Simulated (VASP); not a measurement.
# Sr2FePO6 (I4mm) in VASP: single point with r2SCAN

Aim: the single point of Sr2FePO6 with r2SCAN.

Program: VASP 6.6.1. These are calculated values, not measurements. Logs are shortened: lines on timing, memory, paths and dates and some standing lists are left out, and cuts for length are marked.

**1. The cell of the first run**

It takes space group I4mm (No. 107, tetragonal). Conventional cell: a = 5.338 Å, b = 5.338 Å, c = 7.765 Å, α = 90.00°, β = 90.00°, γ = 90.00°. Within 3.5 Å of Sr (site symmetry 2mm) lie 12 O at 2.63 to 2.79 Å and 4 Fe at 3.25 to 3.36 Å and 4 P at 3.27 to 3.33 Å. Within 2.4 Å of P (site symmetry 4mm) lie 6 O at 1.79 to 1.83 Å. Fe (site symmetry 4mm) has 6 O at 1.97 to 2.10 Å within 2.6 Å. Within 2.4 Å of O (site symmetry 4mm) lie 1 P at 1.82 Å and 1 Fe at 2.10 Å. O (site symmetry 4mm) has 1 P at 1.79 Å and 1 Fe at 2.05 Å and 4 O at 2.44 Å within 2.5 Å. Within 2.8 Å of O (site symmetry m) lie 1 P at 1.83 Å and 1 Fe at 1.97 Å and 7 O at 2.44 to 2.77 Å and 4 Sr at 2.63 to 2.79 Å.

**2. Single point, r2SCAN**

POSCAR

```
Sr2FePO6
1.0
    0.0000000000      5.3378630100      0.0000000000
    5.3378630100      0.0000000000      0.0000000000
    2.6689315000      2.6689315000     -3.8826536700
Sr P Fe O
2 1 1 6
Direct
    0.2580000000      0.7580000000      0.4840000000
    0.7580000000      0.2580000000      0.4840000000
    0.0010000000      0.0010000000      0.9980000000
    0.4960000000      0.4960000000      0.0080000000
    0.7670000000      0.7670000000      0.4660000000
    0.2320000000      0.2320000000      0.5360000000
    0.2630000000      0.2630000000      0.9560000000
    0.2630000000      0.7810000000      0.9560000000
    0.7810000000      0.7810000000      0.9560000000
    0.7810000000      0.2630000000      0.9560000000
```

INCAR.step1

```
PREC = Accurate
ENCUT = 520
ISMEAR = -5
SIGMA = 0.0153
LREAL = F
LASPH = T
NELM = 100
LMAXMIX = 4
GGA = PE
ALGO = Normal
EDIFF = 1E-4
LWAVE = T
LCHARG = F
```

INCAR.step2

```
PREC = Accurate
ENCUT = 520
EDIFF = 1E-6
ISMEAR = -1
SIGMA = 0.0153
LREAL = F
LASPH = T
NELM = 100
ALGO = Normal
ISIF = 2
LWAVE = F
LCHARG = F
LMAXMIX = 4
METAGGA = R2SCAN
LMIXTAU = T
LORBIT = 11
ISTART = 1
```

KPOINTS

```
Automatic mesh
0
Gamma
  5 5 5
```

Potentials or basis: VASP PAW PBE potentials, release 64 (Sr_sv, P, Fe, O).

On the command line:

```console
cat potpaw_PBE.64/Sr_sv/POTCAR potpaw_PBE.64/P/POTCAR potpaw_PBE.64/Fe/POTCAR potpaw_PBE.64/O/POTCAR > POTCAR
cp INCAR.step1 INCAR
mpirun -np 1 vasp_std > vasp.out
cp INCAR.step2 INCAR
mpirun -np 1 vasp_std > vasp.out
```

OUTCAR:

```text
PREC = Accurate
   ENCUT = 520
   EDIFF = 1E-6
   ISMEAR = -1
   LREAL = F
   LASPH = T
   NELM = 100
   ISIF = 2
   METAGGA = R2SCAN
   LORBIT = 11
   ISTART = 1

 ion  position               nearest neighbor table
   1  0.258  0.758  0.484-   8 2.63   9 2.63   7 2.63  10 2.63   5 2.67   5 2.67   6 2.68   6 2.68
                             8 2.79   7 2.79   9 2.79  10 2.79   4 3.25   4 3.25   3 3.27   3 3.27
   2  0.758  0.258  0.484-  10 2.63   9 2.63   7 2.63   8 2.63   5 2.67   5 2.67   6 2.68   6 2.68
                            10 2.79   7 2.79   9 2.79   8 2.79   4 3.25   4 3.25   3 3.27   3 3.27
   3  0.001  0.001  0.998-   6 1.79   5 1.82   9 1.83   8 1.83  10 1.83   7 1.83   1 3.27   2 3.27
                             2 3.27   1 3.27   1 3.33   2 3.33   2 3.33   1 3.33
   4  0.496  0.496  0.008-   7 1.97   8 1.97  10 1.97   9 1.97   6 2.05   5 2.10   2 3.25   1 3.25
                             1 3.25   2 3.25   2 3.36   1 3.36   1 3.36   2 3.36
   5  0.767  0.767  0.466-   3 1.82   4 2.10   2 2.67   1 2.67   2 2.67   1 2.67
   6  0.232  0.232  0.536-   3 1.79   4 2.05   1 2.68   2 2.68   2 2.68   1 2.68
   7  0.263  0.263  0.956-   3 1.83   4 1.97   1 2.63   2 2.63   1 2.79   2 2.79
   8  0.263  0.781  0.956-   3 1.83   4 1.97   1 2.63   2 2.63   1 2.79   2 2.79
   9  0.781  0.781  0.956-   3 1.83   4 1.97   1 2.63   2 2.63   2 2.79   1 2.79
  10  0.781  0.263  0.956-   3 1.83   4 1.97   2 2.63   1 2.63   2 2.79   1 2.79

  LATTYP: Found a body centered tetragonal cell.
 ALAT       =     5.3378630100
 C/A-ratio  =     1.4547595780

  Lattice vectors:

 A1 = (  -2.6689315000,   2.6689315100,   3.8826536700)
 A2 = (   2.6689315100,  -2.6689315000,   3.8826536700)
 A3 = (   2.6689315000,   2.6689315000,  -3.8826536700)

Analysis of symmetry for initial positions (statically):
=====================================================================
 Subroutine PRICEL returns:
 Original cell was already a primitive cell.

 Routine SETGRP: Setting up the symmetry group for a
 body centered tetragonal supercell.

 Subroutine GETGRP returns: Found  8 space group operations
 (whereof  8 operations were pure point group operations)
 out of a pool of 16 trial point group operations.

The static configuration has the point symmetry C_4v.

Analysis of symmetry for dynamics (positions and initial velocities):
=====================================================================
 Subroutine PRICEL returns:
 Original cell was already a primitive cell.

 Routine SETGRP: Setting up the symmetry group for a
 body centered tetragonal supercell.

 Subroutine GETGRP returns: Found  8 space group operations
 (whereof  8 operations were pure point group operations)
 out of a pool of 16 trial point group operations.

The dynamic configuration has the point symmetry C_4v.

 Subroutine INISYM returns: Found  8 space group operations
 (whereof  8 operations are pure point group operations),
 and found     1 'primitive' translations

----------------------------------------------------------------------------------------

                                     Primitive cell

  volume of cell :     110.6276

  direct lattice vectors                    reciprocal lattice vectors
     0.000000000  5.337863010  0.000000000     0.000000000  0.187340889  0.128777903
     5.337863010  0.000000000  0.000000000     0.187340889  0.000000000  0.128777903
     2.668931500  2.668931500 -3.882653670     0.000000000  0.000000000 -0.257555807

  length of vectors
     5.337863010  5.337863010  5.414922920     0.227333141  0.227333141  0.257555807

  position of ions in fractional coordinates (direct lattice)
     0.258000000  0.758000000  0.484000000
     0.758000000  0.258000000  0.484000000
     0.001000000  0.001000000  0.998000000
     0.496000000  0.496000000  0.008000000
     0.767000000  0.767000000  0.466000000
     0.232000000  0.232000000  0.536000000
     0.263000000  0.263000000  0.956000000
     0.263000000  0.781000000  0.956000000
     0.781000000  0.781000000  0.956000000
     0.781000000  0.263000000  0.956000000

  ion indices of the primitive-cell ions
   primitive index   ion index
                 1           1
                 2           2
                 3           3
                 4           4
                 5           5
                 6           6
                 7           7
                 8           8
                 9           9
                10          10

----------------------------------------------------------------------------------------

 KPOINTS: Automatic mesh

Automatic generation of k-mesh.
 Grid dimensions read from file:
 generate k-points for:    5    5    5

 Generating k-lattice:

  Cartesian coordinates                     Fractional coordinates (reciprocal lattice)
     0.000000000  0.037468178  0.025755581     0.200000000  0.000000000  0.000000000
     0.037468178  0.000000000  0.025755581     0.000000000  0.200000000  0.000000000
     0.000000000  0.000000000 -0.051511161     0.000000000  0.000000000  0.200000000

  Length of vectors
     0.045466628  0.045466628  0.051511161

  Shift w.r.t. Gamma in fractional coordinates (k-lattice)
     0.000000000  0.000000000  0.000000000

 Subroutine IBZKPT returns following result:
 ===========================================

 Found     18 irreducible k-points:

 Following reciprocal coordinates:
            Coordinates               Weight
  0.000000  0.000000  0.000000      1.000000
  0.200000  0.000000  0.000000      8.000000
  0.400000  0.000000 -0.000000      8.000000
  0.200000  0.200000  0.000000      8.000000
  0.400000  0.200000  0.000000     16.000000
 -0.400000  0.200000  0.000000     16.000000
[... 10 lines left out ...]
  0.000000  0.000000  0.400000      2.000000
 -0.200000  0.000000  0.400000      4.000000
   k-points           NKPTS =     18   k-points in BZ     NKDIM =     18   number of bands    NBANDS=     41
   number of dos      NEDOS =    301   number of ions     NIONS =     10
   total plane-waves  NPLWV =  64000
   dimension x,y,z NGX =    40 NGY =   40 NGZ =   40
   dimension x,y,z NGXF=    80 NGYF=   80 NGZF=   80
   ions per type =               2   1   1   6
   NGX,Y,Z   is equivalent  to a cutoff of  12.46, 12.46, 12.28 a.u.
   NGXF,Y,Z  is equivalent  to a cutoff of  24.92, 24.92, 24.56 a.u.
 SYSTEM =  unknown system
   PREC   = accura    normal or accurate (medium, high low for compatibility)
   ISTART =      1    job   : 0-new  1-cont  2-samecut
   ICHARG =      0    charge: 1-file 2-atom 10-const
   ISPIN  =      1    spin polarized calculation?
   LNONCOLLINEAR =      F non collinear calculations
   LSORBIT =      F    spin-orbit coupling
   LASPH  =      T    aspherical Exc in radial PAW
   ENCUT  =  520.0 eV  38.22 Ry    6.18 a.u.   9.92  9.92 10.07*2*pi/ulx,y,z
   NELM   =    100;   NELMIN=  2; NELMDL=  0     # of ELM steps
   EDIFF  = 0.1E-05   stopping-criterion for ELM
   LREAL  =      F    real-space projection
   EDIFFG = 0.1E-04   stopping-criterion for IOM
   NSW    =      0    number of steps for IOM
   IBRION =     -1    ionic relax: 0-MD 1-quasi-New 2-CG
   NFREE  =      0    steps in history (QN), initial steepest desc. (CG)
   ISIF   =      2    stress and relaxation
   ISYM   =      2    0-nonsym 1-usesym 2-fastsym
   POTIM  = 0.5000    time-step for ionic-motion
   TEBEG  =    0.0;   TEEND  =   0.0 temperature during run
   PSTRESS=    0.0 pullay stress
   NELECT =      69.0000    total number of electrons
   NUPDOWN=      -1.0000    fix difference up-down
   EMIN   =  10.00;   EMAX   =-10.00  energy-range for DOS
   EFERMI =   0.00;   METHOD = LEGACY
   ISMEAR =    -1;   SIGMA  =   0.02  broadening in eV -4-tet -1-fermi 0-gaus
   EFERMI_NEDOS =   21; number of points for ismear=-14 and -15
   IALGO  =     38    algorithm
   IMIX   =      4    mixing-type and parameters
     AMIX     =   0.40;   BMIX     =  1.00
     AMIX_MAG =   1.60;   BMIX_MAG =  1.00
  volume/ion in A,a.u.               =      11.06        74.66
  Fermi-wavevector in a.u.,A,eV,Ry     =   1.398739  2.643233 26.619402  1.956471
  Thomas-Fermi vector in A             =   2.521867
   LORBIT       =     11    0 simple, 1 ext, 2 COOP (PROOUT), +10 PAW based schemes
   METAGGA = R2SCAN    functional components
   LHFCALC =     F    Hartree Fock is set to
   AEXX    =    0.0000 exact exchange contribution
   IVDW    =     0    specifies the selected vdW correction
   LEPSILON=     F    determine dielectric tensor
   LRPA    =     F    only Hartree local field effects (RPA)
 non-spin polarized calculation
  energy-cutoff  :      520.00
  volume of cell :      110.63
 maximum number of plane-waves:      2994
   NGX = 19   NGY = 19   NGZ = 21

 number of electron      68.9999998 magnetization

 Free energy of the ion-electron system (eV)
  ---------------------------------------------------
  ext. energy  EPLUGINS =         0.00000000
  ---------------------------------------------------
  free energy    TOTEN  =      -111.31729861 eV

  energy without entropy =     -111.30789374  energy(sigma->0) =     -111.31259617

 E-fermi :   4.3180     XC(G=0): -12.1255

 val. band max:        4.3144586126   @ k =  -0.4000   0.2000   0.0000
 cond. band min:       4.3345704292   @ k =  -0.2000   0.0000   0.4000
 fundamental gap:      0.0201118167
 Fermi energy:         4.3179813015

 k-point     1 :       0.0000    0.0000    0.0000
  band No.  band energies     occupation
      1     -29.8119      2.00000
      2     -29.7193      2.00000
      3     -17.0719      2.00000
      4     -14.8438      2.00000
      5     -14.8438      2.00000
      6     -14.8144      2.00000
[... 33 lines left out ...]
     40      10.1131      0.00000
     41      10.8567      0.00000

 k-point     2 :       0.2000    0.0000    0.0000
  band No.  band energies     occupation
      1     -29.8017      2.00000
      2     -29.7269      2.00000
      3     -17.0539      2.00000
      4     -15.0859      2.00000
      5     -14.8442      2.00000
      6     -14.8163      2.00000
[... 33 lines left out ...]
     40      10.5958      0.00000
     41      11.0823      0.00000

 k-point     3 :       0.4000    0.0000   -0.0000
  band No.  band energies     occupation
      1     -29.7764      2.00000
      2     -29.7479      2.00000
      3     -17.0102      2.00000
      4     -15.4308      2.00000
      5     -14.8406      2.00000
      6     -14.8375      2.00000
[... 33 lines left out ...]
     40      11.3223      0.00000
     41      11.5655      0.00000

 k-point     4 :       0.2000    0.2000    0.0000
  band No.  band energies     occupation
      1     -29.7885      2.00000
      2     -29.7368      2.00000
      3     -17.0364      2.00000
      4     -15.2449      2.00000
      5     -14.9726      2.00000
      6     -14.8061      2.00000
[... 561 lines left out ...]
     40      12.4004      0.00000
     41      12.6060      0.00000

 k-point    17 :       0.0000    0.0000    0.4000
  band No.  band energies     occupation
      1     -29.7843      2.00000
      2     -29.7379      2.00000
      3     -17.0782      2.00000
      4     -15.0838      2.00000
      5     -15.0838      2.00000
      6     -14.8806      2.00000
[... 33 lines left out ...]
     40      11.9573      0.00000
     41      12.5935      0.00000

 k-point    18 :      -0.2000    0.0000    0.4000
  band No.  band energies     occupation
      1     -29.7750      2.00000
      2     -29.7461      2.00000
      3     -17.0536      2.00000
      4     -15.3155      2.00000
      5     -15.0504      2.00000
      6     -14.8715      2.00000
[... 33 lines left out ...]
     40      12.4053      0.00000
     41      12.5547      0.00000

------------------------ aborting loop because EDIFF is reached ----------------------------------------

  FORCE on cell =-STRESS in cart. coord.  units (eV):
  Direction    XX          YY          ZZ          XY          YZ          ZX
  --------------------------------------------------------------------------------------
  -------------------------------------------------------------------------------------
  Total       -8.0955917     -8.0955917    -11.5835357      0.0000000     -0.0000000     -0.0000000
  in kB     -117.2453639   -117.2453639   -167.7599248      0.0000000     -0.0000002     -0.0000002
  external PRESSURE =    -134.0835509 kB  Pullay stress =       0.0000000 kB

 VOLUME and BASIS-vectors are now :
 -----------------------------------------------------------------------------
  energy-cutoff  :      520.00
  volume of cell :      110.63
      direct lattice vectors                 reciprocal lattice vectors
     0.000000000  5.337863010  0.000000000     0.000000000  0.187340889  0.128777903
     5.337863010  0.000000000  0.000000000     0.187340889  0.000000000  0.128777903
     2.668931500  2.668931500 -3.882653670     0.000000000  0.000000000 -0.257555807

 POSITION                                       TOTAL-FORCE (eV/Angst)
 -----------------------------------------------------------------------------------
      5.33786      2.66893     -1.87920        -0.000000     -0.000000     -0.077328
      2.66893      5.33786     -1.87920        -0.000000     -0.000000     -0.077328
      2.66893      2.66893     -3.87489         0.000000      0.000000      1.069560
      2.66893      2.66893     -0.03106         0.000000      0.000000      0.110338
      5.33786      5.33786     -1.80932         0.000000      0.000000      2.758939
      2.66893      2.66893     -2.08110         0.000000      0.000000      0.239575
      3.95536      3.95536     -3.71182        -1.072504     -1.072504     -1.005939
      6.72037      3.95536     -3.71182         1.072504     -1.072504     -1.005939
      6.72037      6.72037     -3.71182         1.072504      1.072504     -1.005939
      3.95536      6.72037     -3.71182        -1.072504      1.072504     -1.005939
 -----------------------------------------------------------------------------------
    total drift:                               -0.000000     -0.000000      0.000964

  FREE ENERGIE OF THE ION-ELECTRON SYSTEM (eV)
  ---------------------------------------------------
  free  energy   TOTEN  =      -111.3172986096 eV

  energy  without entropy=     -111.3078937352  energy(sigma->0) =     -111.31259617

 total charge

# of ion       s       p       d       tot
------------------------------------------
    1        2.001   5.897   0.208   8.107
    2        2.001   5.897   0.208   8.107
    3        0.847   1.118   0.000   1.965
    4        0.323   0.492   6.135   6.949
    5        1.562   3.492   0.000   5.054
    6        1.558   3.517   0.000   5.076
    7        1.563   3.501   0.000   5.063
    8        1.563   3.501   0.000   5.063
    9        1.563   3.501   0.000   5.063
   10        1.563   3.501   0.000   5.063
--------------------------------------------------
tot         14.544  34.416   6.551  55.512
```

Wall time 5.4 min (1 thread of Intel Xeon Platinum 8259CL at 2.50GHz (Skylake/Cascade Lake), shared host); peak memory 0.31 GiB.

What came out:

* Free energy: -111.3173 eV
* Pressure: -13.4 GPa
* Largest force: 2.759 eV/Å
* Band gap on the k mesh: zero (an odd number of electrons rules out a gap without spin polarisation)
* Valence electrons inside the program's atomic spheres: Sr 8.11; P 1.97; Fe 6.95; O 5.05, 5.08, 5.06 (each value once)

Forces in eV/Å, atoms in the order of the input:
```
Sr   0.000  0.000 -0.077
Sr   0.000  0.000 -0.077
P    0.000  0.000  1.070
Fe   0.000  0.000  0.110
O    0.000  0.000  2.759
O    0.000  0.000  0.240
O   -1.073 -1.073 -1.006
O    1.073 -1.073 -1.006
O    1.073  1.073 -1.006
O   -1.073  1.073 -1.006
```

Levels at points of the mesh, in eV from the Fermi level:
| k point | band 32 | band 33 | band 34 | band 35 | band 36 | band 37 | band 38 | band 39 |
| --- | --- | --- | --- | --- | --- | --- | --- | --- |
| (0.00, 0.00, 0.00) | -0.67 | -0.61 | -0.61 | -0.61 | 1.96 | 2.43 | 2.90 | 5.49 |

Caveat: the cell stands under tension; the PAW data sets were made with another functional, which shifts forces and pressure a little; an odd number of electrons without spin polarisation forces a metal; a magnetic or distorted state may lie lower; the run has no spin polarisation; semilocal functionals often make such compounds metallic where correlation or magnetic order opens a gap, which also shifts bond lengths; tetrahedron occupations give inexact forces and stress in metals.
